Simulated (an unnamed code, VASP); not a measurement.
**Ti2O: VASP beside the unnamed code**

Contents of POSCAR:

```
Ti2O
1.0
    2.9193980238      0.0000000000      0.0000000000
   -1.4596990119      2.5282728524      0.0000000000
    0.0000000000      0.0000000000      4.7130000000
Ti O
2 1
Direct
    0.6666666667      0.3333333333      0.2787400000
    0.3333333333      0.6666666667      0.7212600000
    0.0000000000      0.0000000000      0.0000000000
```

The input INCAR.step1:

```
ALGO     = Normal         # electronic algorithm
EDIFF    = 1E-5           # SCF threshold, eV
ENCUT    = 660            # plane-wave cutoff, eV
GGA      = PE             # functional
GGA_COMPAT= False        
ISMEAR   = 1              # smearing method
LASPH    = True           # aspherical terms in the spheres
LCHARG   = False          # write CHGCAR
LREAL    = False          # projectors in reciprocal space
LWAVE    = True           # write WAVECAR
NBANDS   = 22             # bands
NELM     = 120            # most SCF steps
PREC     = Accurate       # precision mode
SIGMA    = 0.01           # smearing width, eV
```

File INCAR.step2:

```
ALGO     = Normal         # electronic algorithm
EDIFF    = 1E-6           # SCF threshold, eV
ENCUT    = 660            # plane-wave cutoff, eV
GGA_COMPAT= False        
ISIF     = 2              # what is computed and relaxed
ISMEAR   = 1              # smearing method
ISTART   = 1            
LASPH    = True           # aspherical terms in the spheres
LCHARG   = False          # write CHGCAR
LMIXTAU  = True         
LREAL    = False          # projectors in reciprocal space
LWAVE    = False          # write WAVECAR
METAGGA  = R2SCAN         # meta-GGA
NBANDS   = 22             # bands
NELM     = 120            # most SCF steps
PREC     = Accurate       # precision mode
SIGMA    = 0.01           # smearing width, eV
```

File KPOINTS:

```
k-points
0
Gamma
  18 18 10
```

Input for the unnamed code:

```yaml
crystal:
  lattice:
    - [2.9193980238, 0.0, 0.0]
    - [-1.4596990119, 2.5282728524, 0.0]
    - [0.0, 0.0, 4.713]
  atoms:
    - { symbol: Ti, position: [0.6666666667, 0.3333333333, 0.27874] }
    - { symbol: Ti, position: [0.3333333333, 0.6666666667, 0.72126] }
    - { symbol: O, position: [0.0, 0.0, 0.0] }
basis:
  ecutwfc: 500
kpoints:
  mp_grid: { grid: [18, 18, 10] }
hamiltonian:
  xc: r2scan
scf:
  occupations: { method: cold, width: 0.01 }
output:
  forces: true
  stress: true
  eigenvalues: true
```

Alike in both runs: task single point; functional r2SCAN; k mesh 18 × 18 × 10; no spin polarisation.

|  | VASP | unnamed code |
| --- | --- | --- |
| version | VASP 6.6.1 | unnamed code |
| potentials or method | VASP PAW PBE potentials, release 64 (Ti_sv, O) | scalar-relativistic, plane waves, PAW |
| plane-wave cutoff (eV) | 660 | 500 |
| occupations | methfessel-paxton of order 1, width 0.01 eV | cold, width 0.01 eV |
| valence electrons in the cell | 30 | 30 |

```tsv
	VASP	unnamed code	unnamed code less VASP
gap on the k mesh at the Fermi level (eV)	none	none	-
pressure (GPa)	10.0	9.0	-0.96
traceless stress, the component that is largest in VASP (GPa)	5.41	5.37	-0.038
rms of the force components (eV/Å)	0.484	0.506	+0.0214
```

VASP's potentials were made for PBE, not for r2SCAN. Atom by atom the forces differ by 0.021 eV/Å (rms over components). A gap of «none» marks a metal or a gap that the smearing closes.

Time and hardware:

|  | VASP | unnamed code |
| --- | --- | --- |
| wall time | not given | 55 s |
| run on | 1 core | 1 thread |
| processor | Intel Xeon Platinum 8259CL (Skylake/Cascade Lake) | Intel Xeon at 2.5 GHz (Skylake/Cascade Lake) |
| launch command | `mpirun -np 1 vasp_std > vasp.out` | `dft run input.yaml --threads 1 --pin off --max-ram 2560MiB --backend cpu --events-out ev --progress --plain --runs-dir out` |

Each time is that of a single run on a host shared with other jobs, which can slow it. A run may also have computed things that aren't shown. The unnamed code was a development build.
